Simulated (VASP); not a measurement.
Runs of VASP 6.6.1 on SiC. The structure is that of space group F-43m (No. 216), or close to it. The cells are those of the table. 

```csv
task,cell,k mesh,gap on the mesh (eV),pressure (GPa)
relaxation of cell and atoms,"relaxed to 125 GPa from a = 2.783 Å, angles 60.0°, 2 atoms",16 × 16 × 16,1.01,125.0
single point,"a = 2.703 Å, angles 60.0°, 2 atoms",16 × 16 × 16,0.88,(b)
relaxation of cell and atoms,"relaxed to 1e-06 GPa from a = 2.982 Å, angles 60.0°, 2 atoms",16 × 16 × 16,(a),0.0
single point,"a = 2.783 Å, angles 60.0°, 2 atoms",16 × 16 × 16,1.01,124.5
single point,"a = 2.639 Å, angles 60.0°, 2 atoms",16 × 16 × 16,0.78,249.4
relaxation of cell and atoms,"relaxed to 187.5 GPa from a = 2.783 Å, angles 60.0°, 2 atoms",16 × 16 × 16,0.88,187.5
relaxation of cell and atoms,"relaxed to 187.5 GPa from a = 2.703 Å, angles 60.0°, 2 atoms",16 × 16 × 16,0.88,187.5
single point,"a = 2.783 Å, angles 60.0°, 2 atoms",12 × 12 × 12,1.02,124.5
```

Alike in all rows: level PBE; potentials or basis VASP PAW PBE potentials, release 64 (Si, C); no spin polarisation; cutoff (eV) 600; smearing gaussian 0.02 eV.

Q: Estimate the missing entries.

A: (a) 1.37; (b) 186.9.

Caveats: the cell is relaxed towards a set pressure, so the run minimises the enthalpy, not the energy (at least some runs); the cell stands under pressure (at least some runs); semilocal functionals underestimate gaps, and a narrow one can read as zero (at least some runs).

A k mesh can miss the band edges.

Wall times with 2 atoms in the input: PBE single point (4 runs), 8.9 to 20 s each; PBE cell relaxation (4 runs), 29 s to 1.9 min each. They ran on one MPI rank of Intel Xeon (Emerald Rapids) or Intel Xeon 8481C. Launch command: `mpirun -np 1 vasp_std > vasp.out`. This isn't a like-for-like benchmark. The hosts were shared with other jobs.
